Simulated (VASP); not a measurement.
Input of a VASP 6.6.1 run:

The input INCAR:

```
SYSTEM = Al30Ga
  PREC = Accurate
  ENCUT = 520
  EDIFF = 1E-7
  ISMEAR = 0
  SIGMA = 0.15
  LREAL = Auto
  LASPH = .True.
  NELM = 80
  ALGO = Normal
  ISIF = 2
  LWAVE = .False.
  LCHARG = .False.
  GGA = PS
  IBRION = 2
  NSW = 80
  EDIFFG = -0.03
  KPAR = 4
```

The input KPOINTS:

```
Automatic mesh
0
Gamma
  3 3 3
  0 0 0
```

The input POSCAR:

```
Al30Ga
1.0
    8.1000000000      0.0000000000      0.0000000000
    0.0000000000      8.1000000000      0.0000000000
    0.0000000000      0.0000000000      8.1000000000
Al Ga
30 1
Direct
    0.5051238000     -0.0011547000     -0.0033141000
    0.7494030000      0.0001004000      0.2491064000
    0.2428366000      0.2451866000      0.0019844000
    0.5020877000      0.4963909000      0.0010879000
    0.7508673000      0.7538514000     -0.0025846000
    0.2554799000     -0.0009998000      0.2554322000
    0.5035257000      0.2464005000      0.2489805000
    0.7511778000      0.5038682000      0.2450269000
    0.4982869000      0.0024203000      0.5018904000
    0.7462550000      0.2468187000      0.5017086000
    0.7463526000      0.0009824000      0.7535009000
    0.0001830000      0.4902418000      0.0044505000
    0.2543670000      0.7553492000      0.0032918000
   -0.0060797000      0.2553470000      0.2513969000
    0.2535900000      0.4995421000      0.2492279000
    0.4992564000      0.7560134000      0.2511389000
   -0.0006208000     -0.0045950000      0.5018626000
    0.2501713000      0.2507050000      0.5037712000
    0.5027992000      0.5001436000      0.5009278000
    0.7504639000      0.7527790000      0.5026806000
    0.2506504000     -0.0030284000      0.7532461000
    0.5034543000      0.2461799000      0.7515599000
    0.7486986000      0.4920542000      0.7499548000
    0.0036245000      0.7474164000      0.2475061000
    0.0038739000      0.4960387000      0.4966239000
    0.2489221000      0.7523952000      0.5024121000
   -0.0018554000      0.2489505000      0.7504196000
    0.2486527000      0.4968969000      0.7460502000
    0.5027165000      0.7492746000      0.7606566000
    0.0023872000      0.7473088000      0.7500900000
    0.7528961000      0.2447254000     -0.0042729000
```

Potentials or basis: VASP PAW PBE potentials, release 64 (Al, Ga_d).

Command:

```console
$ cat potpaw_PBE.64/Al/POTCAR potpaw_PBE.64/Ga_d/POTCAR > POTCAR
$ mpirun -np 4 vasp_std > vasp.out
```

**Question.** Predict the band gap on the k mesh.

**Answer.** Zero (an odd number of electrons rules out a gap without spin polarisation).

**Question.** Estimate the energy gained by relaxing.

**Answer.** 6.6 meV/atom.

Stress tensor (GPa, compression positive):
```
-2.42  0.15  0.00
 0.15 -2.41  0.01
 0.00  0.01 -2.62
```

Caveat: the PAW data sets were made with another functional, which shifts forces and pressure a little.

Cost: the PBEsol relaxation behind this (31 atoms in its input) needed 8.6 min of wall time on 4 MPI ranks of Intel Xeon 6975P-C (Granite Rapids). The host was shared, so the time is rough.
